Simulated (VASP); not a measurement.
A run of VASP 6.6.1 is set up as follows.

Contents of INCAR:

```
  PREC = Accurate
  ENCUT = 520
  EDIFF = 1E-6
  ISMEAR = 0
  SIGMA = 0.15
  LREAL = False
  LASPH = True
  NELM = 80
  ALGO = Normal
  ISIF = 2
  LWAVE = False
  LCHARG = True
  GGA = PS
  IVDW = 12
  LELF = True
  LVHAR = True
  NBANDS = 16
```

The input KPOINTS:

```
Automatic mesh
0
Gamma
  21 21 8
```

Contents of POSCAR:

```
C
1.0
    2.3576713737      0.0000000000      0.0000000000
   -1.1788356869      2.0418033034      0.0000000000
    0.0000000000      0.0000000000      6.4654422082
C
4
Direct
    0.0000000000      0.0000000000      0.0025000000
    0.0000000000      0.0000000000      0.5025000000
    0.3333333333      0.6666666667      0.0025000000
    0.6666666667      0.3333333333      0.5025000000
```

Potentials or basis: VASP PAW PBE potentials, release 64 (C).

Command:

```console
$ cat potpaw_PBE.64/C/POTCAR > POTCAR
$ mpirun -np 1 vasp_std > vasp.out
```

Task: Estimate the pressure.

Result: 46.4 GPa.

Task: Predict the dispersion energy per atom.

Result: -0.108 eV.

Stress tensor (GPa, compression positive):
```
69.39  0.00  0.00
 0.00 69.39  0.00
 0.00  0.00  0.43
```

Caveat: the stress differs along the axes, from 0 to 69 GPa; the PAW data sets were made with another functional, which shifts forces and pressure a little.

Timing: the PBEsol+D3(BJ) single point behind this (4 atoms in its input) took 91 s (wall time) on one MPI rank of AMD EPYC 7R13 (Zen 3). The host was shared, so the time is rough.
